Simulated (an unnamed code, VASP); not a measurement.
# SrO in VASP and in the unnamed code

POSCAR

```
SrO
1.0
    3.4894789828      0.0000000000      0.0000000000
   -1.7447394914      3.0858546360      0.0000000000
    0.0000000000      0.0000000000      6.2551048056
Sr O
2 2
Direct
    0.0000000000      0.0000000000      0.0000000000
    0.0000000000      0.0000000000      0.5000000000
    0.3314912901      0.6629825803      0.2500000000
    0.6685087099      0.3370174197      0.7500000000
```

The input INCAR.step1:

```
PREC = Accurate
ENCUT = 520
EDIFF = 1E-5
ISMEAR = 0
SIGMA = 0.01
LREAL = F
LASPH = T
NELM = 60
ALGO = Normal
ISIF = 2
LWAVE = T
LCHARG = F
GGA = PE
NBANDS = 24
KPAR = 4
```

The input INCAR.step2:

```
PREC = Accurate
ENCUT = 520
EDIFF = 1E-7
ISMEAR = 0
SIGMA = 0.01
LREAL = F
LASPH = T
NELM = 60
ALGO = Normal
ISIF = 2
LWAVE = F
LCHARG = F
GGA = PE
LHFCALC = T
HFSCREEN = 0.2079
PRECFOCK = Normal
ISTART = 1
NBANDS = 24
KPAR = 4
```

KPOINTS

```
regular mesh
0
Gamma
  6 6 4
```

Input for the unnamed code:

```yaml
crystal:
  lattice:
    - [3.4894789828, 0.0, 0.0]
    - [-1.7447394914, 3.085854636, 0.0]
    - [0.0, 0.0, 6.2551048056]
  atoms:
    - { symbol: Sr, position: [0.0, 0.0, 0.0] }
    - { symbol: Sr, position: [0.0, 0.0, 0.5] }
    - { symbol: O, position: [0.3314912901, 0.6629825803, 0.25] }
    - { symbol: O, position: [0.6685087099, 0.3370174197, 0.75] }
kpoints:
  mp_grid: { grid: [6, 6, 4] }
  band_path:
    path:
      - [0.0, 0.0, 0.0]
      - [0.5, 0.0, 0.0]
      - [0.3333333333, 0.3333333333, 0.0]
      - [0.0, 0.0, 0.5]
      - [0.5, 0.0, 0.5]
      - [0.3333333333, 0.3333333333, 0.5]
    npoints: 1
hamiltonian:
  xc: hse06
scf:
  occupations: { method: fixed }
  n_extra_bands: 5
output:
  forces: true
  stress: true
  eigenvalues: true
  write_density: true
  write_potential: true
  elf: true
  volumetric_format: npy
```

Change from the starting cell: uniaxial_x strain -2.1%.

Alike in both runs: task single point; functional HSE06; k mesh 6 × 6 × 4; no spin polarisation.

```csv
,VASP,unnamed code
version,VASP 6.6.1,unnamed code
potentials or method,"VASP PAW PBE potentials, release 64 (Sr_sv, O)","plane waves, PAW"
plane-wave cutoff (eV),520,420
occupations,"gaussian, width 0.01 eV",fixed
valence electrons in the cell,32,32
```

The unnamed code gave:

* gap on the k mesh at the Fermi level (eV): 4.94
* pressure (GPa): 1.6
* traceless stress, the component that is largest in VASP (GPa): 1.82

Task: Estimate VASP's values.

Result: gap on the k mesh at the Fermi level (eV): 4.89; pressure (GPa): 2.2; traceless stress, the component that is largest in VASP (GPa): 1.78.

The unnamed code's warnings: stress exchange threshold loose, stress scf threshold loose.

Run times:

|  | VASP | unnamed code |
| --- | --- | --- |
| wall time | not given | 135 s |
| run on | 4 cores (one MPI rank each) | 4 threads |
| processor | Intel Xeon 6975P-C (Granite Rapids) | not recorded |
| launch command | `mpirun -np 4 vasp_std > vasp.out` | `dft run input.yaml --threads 4 --pin off --max-ram 3686MiB --backend cpu --events-out ev --progress --plain --runs-dir out` |

Each run was timed once on a shared host, so it is rough. A time includes anything else that the run computed. The unnamed code was a development build. These times show the scale of the cost.
